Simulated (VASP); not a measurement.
Wanted: the native input for a VASP 6.6.1 run.

- Task: single point
- Functional: PBE
- Potentials or basis: VASP PAW PBE potentials, release 64 (Be)
- Cutoff: 600 eV
- k mesh: 21 × 21 × 12
- Occupations: methfessel-paxton, width 0.2 eV
- Spin: no spin polarisation
- Dipole correction: no
- Further INCAR settings: ALGO = Normal; EDIFF = 1e-06; NBANDS = 9

The structure of Be lies in POSCAR:

```
Be
1.0
    2.2146545472      0.0000000000      0.0000000000
   -1.1073272736      1.9179470985      0.0000000000
    0.0000000000      0.0000000000      3.4998356250
Be
2
Direct
    0.3333333333      0.6666666667      0.2500000000
    0.6666666667      0.3333333333      0.7500000000
```

One way to write it, as run:

INCAR

```
PREC = Accurate
ENCUT = 600
EDIFF = 1E-6
ISMEAR = 1
SIGMA = 0.2
LREAL = F
LASPH = T
NELM = 120
ALGO = Normal
ISIF = 2
LWAVE = F
LCHARG = F
GGA = PE
NBANDS = 9
GGA_COMPAT = F
```

KPOINTS

```
Automatic mesh
0
Gamma
  21 21 12
```

Potentials or basis: VASP PAW PBE potentials, release 64 (Be).

Command:

```sh
$ cat potpaw_PBE.64/Be/POTCAR > POTCAR
$ mpirun -np 1 vasp_std > vasp.out
```

It gave:

```json
{
 "Pressure": "8.6 GPa",
 "Band gap on the k mesh": "zero (bands 2 and 3 overlap by 2.15 eV)"
}
```

Caveat: the cell stands under pressure.

Run time: 25 s on 1 thread of Intel(R) Xeon(R) Processor (Emerald Rapids), with other jobs on the host, peak memory 0.16 GiB.
